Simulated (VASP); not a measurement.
# Al4P4CO in VASP: notebook

Al4P4CO is run at these levels: PBE+D3(BJ); tasks: single point.

Everything below comes from runs of VASP 6.6.1. Logs are shortened: lines on timing, memory, paths and dates and some standing lists are left out, and cuts for length are marked.

## (1) The cell of the first run

The cell holds a slab with vacuum, 10 atoms: a = 7.854 Å, b = 7.854 Å, c = 18.002 Å, α = 90.00°, β = 90.00°, γ = 120.00°.

## (2) Single point, PBE+D3(BJ)

Contents of INCAR:

```
SYSTEM = Al4P4CO
PREC = Accurate
ENCUT = 520
EDIFF = 1E-6
ISMEAR = 0
SIGMA = 0.05
LREAL = .False.
LASPH = .True.
NELM = 120
ALGO = Normal
ISIF = 2
LWAVE = .False.
LCHARG = .False.
LDIPOL = .True.
IDIPOL = 3
DIPOL = 0.5 0.5 0.226
GGA = PE
IVDW = 12
NBANDS = 32
GGA_COMPAT = .False.
NELMDL = -8
```

Contents of KPOINTS:

```
Automatic mesh
0
Gamma
  6 6 1
  0 0 0
```

Contents of POSCAR:

```
Al4P4CO
1.0
    7.8537136616     -0.0000000001      0.0000000000
   -3.9268568308      6.8015155450      0.0000000000
    0.0000000000      0.0000000000     18.0017745678
Al P C O
4 4 1 1
Direct
    0.1666666667      0.3333333333      0.2222003161
    0.1666666667      0.8333333333      0.2222003161
    0.6666666667      0.3333333333      0.2222003161
    0.6666666667      0.8333333333      0.2222003161
    0.3333333333      0.1666666667      0.2222988935
    0.3333333333      0.6666666667      0.2222988935
    0.8333333333      0.1666666667      0.2222988935
    0.8333333333      0.6666666667      0.2222988935
    0.5000000000      0.0000000000      0.2105347995
    0.5000000000      0.0000000000      0.2749728912
```

Potentials or basis: VASP PAW PBE potentials, release 64 (Al, P, C, O).

Started as:

```
$ cat potpaw_PBE.64/Al/POTCAR potpaw_PBE.64/P/POTCAR potpaw_PBE.64/C/POTCAR potpaw_PBE.64/O/POTCAR > POTCAR
$ mpirun -np 1 vasp_std > vasp.out
```

OUTCAR:

```text
SYSTEM = Al4P4CO
   PREC = Accurate
   ENCUT = 520
   EDIFF = 1E-6
   ISMEAR = 0
   LREAL = .False.
   LASPH = .True.
   NELM = 120
   ISIF = 2
   GGA = PE
   IVDW = 12
   NELMDL = -8
 IVDW          = 12

 ion  position               nearest neighbor table
   1  0.167  0.333  0.222-   5 2.27   7 2.27   6 2.27
   2  0.167  0.833  0.222-   6 2.27   8 2.27   5 2.27   9 2.28  10 2.46
   3  0.667  0.333  0.222-   7 2.27   5 2.27   8 2.27   9 2.28  10 2.46
   4  0.667  0.833  0.222-   8 2.27   6 2.27   7 2.27   9 2.28  10 2.46
   5  0.333  0.167  0.222-   1 2.27   3 2.27   2 2.27   9 2.28  10 2.46
   6  0.333  0.667  0.222-   2 2.27   4 2.27   1 2.27   9 2.28  10 2.46
   7  0.833  0.167  0.222-   3 2.27   1 2.27   4 2.27   9 2.28  10 2.46
   8  0.833  0.667  0.222-   4 2.27   2 2.27   3 2.27
   9  0.500  0.000  0.211-  10 1.16   2 2.28   3 2.28   4 2.28   7 2.28   6 2.28   5 2.28
  10  0.500  0.000  0.275-   9 1.16   7 2.46   6 2.46   5 2.46   2 2.46   3 2.46   4 2.46

  LATTYP: Found a hexagonal cell.
 ALAT       =     7.8537136616
 C/A-ratio  =     2.2921353316

  Lattice vectors:

 A1 = (   7.8537136616,  -0.0000000001,   0.0000000000)
 A2 = (  -3.9268568308,   6.8015155450,   0.0000000000)
 A3 = (   0.0000000000,   0.0000000000,  18.0017745678)

Analysis of symmetry for initial positions (statically):
=====================================================================
 Subroutine PRICEL returns:
 Original cell was already a primitive cell.

 Routine SETGRP: Setting up the symmetry group for a
 hexagonal supercell.

 Subroutine GETGRP returns: Found  6 space group operations
 (whereof  2 operations were pure point group operations)
 out of a pool of 24 trial point group operations.

The static configuration has the point symmetry C_1h.
 The point group associated with its full space group is C_3v.

Analysis of symmetry for dynamics (positions and initial velocities):
=====================================================================
 Subroutine PRICEL returns:
 Original cell was already a primitive cell.

 Routine SETGRP: Setting up the symmetry group for a
 hexagonal supercell.

 Subroutine GETGRP returns: Found  6 space group operations
 (whereof  2 operations were pure point group operations)
 out of a pool of 24 trial point group operations.

The dynamic configuration has the point symmetry C_1h.
 The point group associated with its full space group is C_3v.

 Subroutine INISYM returns: Found  6 space group operations
[... 111 lines left out ...]
   EFERMI_NEDOS =   21; number of points for ismear=-14 and -15
   IALGO  =     38    algorithm
   IMIX   =      4    mixing-type and parameters
     AMIX     =   0.40;   BMIX     =  1.00
     AMIX_MAG =   1.60;   BMIX_MAG =  1.00
  volume/ion in A,a.u.               =      96.16       648.92
  Fermi-wavevector in a.u.,A,eV,Ry     =   0.576535  1.089494  4.522481  0.332393
  Thomas-Fermi vector in A             =   1.619075
   LORBIT       =      0    0 simple, 1 ext, 2 COOP (PROOUT), +10 PAW based schemes
   GGA     = PE    functional components
   LHFCALC =     F    Hartree Fock is set to
   AEXX    =    0.0000 exact exchange contribution
   IVDW    =    12    specifies the selected vdW correction
   LEPSILON=     F    determine dielectric tensor
   LRPA    =     F    only Hartree local field effects (RPA)
 non-spin polarized calculation
 Gauss-broadening in eV      SIGMA  =   0.05
  energy-cutoff  :      520.00
  volume of cell :      961.60
 maximum number of plane-waves:     25945
 NGX is ok and might be reduce to    60
   NGX = 29   NGY = 29   NGZ = 67

 dipolmoment           0.000000      0.000000     -0.004375 electrons x Angstroem

 number of electron      41.9999999 magnetization

 dipolmoment           0.000000      0.000000      0.019123 electrons x Angstroem

 Free energy of the ion-electron system (eV)
  ---------------------------------------------------
  ext. energy  EPLUGINS =         0.00000000
  ---------------------------------------------------
  free energy    TOTEN  =       -47.14139036 eV

  energy without entropy =      -47.14139036  energy(sigma->0) =      -47.14139036

 E-fermi :  -3.0230     XC(G=0):  -2.3907

 val. band max:       -3.2404404394   @ k =   0.3333   0.3333   0.0000
 cond. band min:      -2.1070138664   @ k =   0.3333   0.3333   0.0000
 fundamental gap:      1.1334265729
 Fermi energy:        -3.0229846072

 k-point     1 :       0.0000    0.0000    0.0000
  band No.  band energies     occupation
      1     -27.7474      2.00000
      2     -14.5002      2.00000
      3     -14.1798      2.00000
      4     -14.1798      2.00000
      5     -13.0246      2.00000
      6     -12.2249      2.00000
[... 234 lines left out ...]
     31       1.3253      0.00000
     32       1.5855      0.00000

------------------------ aborting loop because EDIFF is reached ----------------------------------------

 vacuum level on the upper side and lower side of the slab       (xc-potential included)        -0.058        -0.112

 Edisp (eV)   -1.22445

 E8    (eV) :    -0.5237

  FORCE on cell =-STRESS in cart. coord.  units (eV):
  Direction    XX          YY          ZZ          XY          YZ          ZX
  --------------------------------------------------------------------------------------
  -------------------------------------------------------------------------------------
  Total      15.27992    15.27992     8.47228    -0.00000     0.00000    -0.00000
  in kB      25.45866    25.45866    14.11610    -0.00000     0.00000    -0.00000
  external pressure =       21.68 kB  Pullay stress =        0.00 kB

 VOLUME and BASIS-vectors are now :
 -----------------------------------------------------------------------------
  energy-cutoff  :      520.00
  volume of cell :      961.60
      direct lattice vectors                 reciprocal lattice vectors
     7.853713662 -0.000000000  0.000000000     0.127328299  0.073513028  0.000000000
    -3.926856831  6.801515545  0.000000000     0.000000000  0.147026055  0.000000000
     0.000000000  0.000000000 18.001774568     0.000000000  0.000000000  0.055550079

 POSITION                                       TOTAL-FORCE (eV/Angst)
 -----------------------------------------------------------------------------------
      0.00000      2.26717      4.00000        -0.000000      0.000000     -1.000305
     -1.96343      5.66793      4.00000        -0.771288     -0.445304      0.097060
      3.92686      2.26717      4.00000         0.000000      0.890607      0.097060
      1.96343      5.66793      4.00000         0.771288     -0.445304      0.097060
      1.96343      1.13359      4.00177        -2.025258      1.169283     -0.309312
     -0.00000      4.53434      4.00177         0.000000     -2.338567     -0.309312
      5.89029      1.13359      4.00177         2.025258      1.169283     -0.309312
      3.92686      4.53434      4.00177        -0.000000     -0.000000     -0.045019
      3.92686     -0.00000      3.79000        -0.000000      0.000000     -5.996705
      3.92686     -0.00000      4.95000        -0.000000     -0.000000      7.678786
 -----------------------------------------------------------------------------------
    total drift:                                0.000000     -0.000000     -0.000330

  FREE ENERGIE OF THE ION-ELECTRON SYSTEM (eV)
  ---------------------------------------------------
  free  energy   TOTEN  =       -48.3658374937 eV

  energy  without entropy=      -48.3658374937  energy(sigma->0) =      -48.36583749

 vacuum level on the upper side and lower side of the slab         1.810         1.754
```

stdout:

```text
POSCAR found type information on POSCAR AlP C O
 POSCAR found :  4 types and      10 ions
 scaLAPACK will be used
 LDA part: xc-table for (Slater+PW92), standard interpolation
 POSCAR, INCAR and KPOINTS ok, starting setup
 FFT: planning ... GRIDC
 FFT: planning ... GRID_SOFT
 FFT: planning ... GRID
 WAVECAR not read
 entering main loop
```

Run time: 7.5 min. Hardware: 1 thread of Intel Xeon 6975P-C (Granite Rapids), shared host; peak memory 1.1 GiB.

What came out:

| Quantity | Value |
| --- | --- |
| Free energy | -48.3658 eV |
| Largest force | 7.679 eV/Å |
| Band gap on the k mesh | 1.13 eV |
| Dispersion energy per atom | -0.122 eV |

Forces in eV/Å, atoms in the order of the input:
```
Al   0.000  0.000 -1.000
Al  -0.771 -0.445  0.097
Al   0.000  0.891  0.097
Al   0.771 -0.445  0.097
P   -2.025  1.169 -0.309
P    0.000 -2.339 -0.309
P    2.025  1.169 -0.309
P    0.000  0.000 -0.045
C    0.000  0.000 -5.997
O    0.000  0.000  7.679
```

Levels at points of the mesh, in eV from the valence-band top:
| k point | band 18 | band 19 | band 20 | band 21 | band 22 | band 23 | band 24 | band 25 |
| --- | --- | --- | --- | --- | --- | --- | --- | --- |
| (0.00, 0.00, 0.00) | -1.46 | -0.46 | -0.38 | -0.38 | 1.63 | 1.63 | 2.04 | 2.10 |
| (0.50, 0.00, 0.00) | -1.48 | -0.77 | -0.22 | -0.21 | 1.17 | 2.23 | 2.92 | 3.16 |

## (3) Single point, PBE+D3(BJ)

Contents of INCAR:

```
ALGO = Normal
DIPOL = 0.5 0.5 0.217
EDIFF = 1E-6
ENCUT = 520
GGA = PE
GGA_COMPAT = False
IDIPOL = 3
ISIF = 2
ISMEAR = 0
IVDW = 12
LASPH = True
LCHARG = False
LDIPOL = True
LREAL = False
LWAVE = False
NBANDS = 32
NELM = 120
NELMDL = -8
PREC = Accurate
SIGMA = 0.05
```

Contents of KPOINTS:

```
k-points
0
Gamma
  6 6 1
```

Changes to POSCAR since step 2:

```diff
@@ -16,3 +16,3 @@
     0.8333333333      0.6666666667      0.2222988935
-    0.5000000000      0.0000000000      0.2105347995
-    0.5000000000      0.0000000000      0.2749728912
+    0.5000000000      0.0000000000      0.1644282339
+    0.5000000000      0.0000000000      0.2288663256
```

Potentials or basis: VASP PAW PBE potentials, release 64 (Al, P, C, O).

Started as:

```
$ cat potpaw_PBE.64/Al/POTCAR potpaw_PBE.64/P/POTCAR potpaw_PBE.64/C/POTCAR potpaw_PBE.64/O/POTCAR > POTCAR
$ mpirun -np 1 vasp_std > vasp.out
```

It took 7.2 min on 1 thread of Intel Xeon 6975P-C (Granite Rapids), shared host; peak memory 1.1 GiB.

Results (log left out):

```
Free energy                : -47.7309 eV
Largest force              : 6.789 eV/Å
Band gap on the k mesh     : 1.47 eV (least direct gap 1.64 eV)
Dispersion energy per atom : -0.122 eV
```

Forces in eV/Å, atoms in the order of the input:
```
Al   0.000  0.000  0.116
Al  -0.782 -0.452  0.036
Al   0.000  0.903  0.036
Al   0.782 -0.452  0.036
P   -2.453  1.416 -0.017
P    0.000 -2.833 -0.017
P    2.453  1.416 -0.017
P    0.000  0.000  0.012
C    0.000  0.000 -6.789
O    0.000  0.000  6.604
```

Levels at points of the mesh, in eV from the valence-band top:
```
           k point  band 19  band 20  band 21  band 22  band 23  band 24
(0.00, 0.00, 0.00)    -0.34    -0.34    -0.01     2.01     2.01     2.50
(0.50, 0.00, 0.00)    -0.64    -0.01     0.00     1.64     2.34     3.30
```
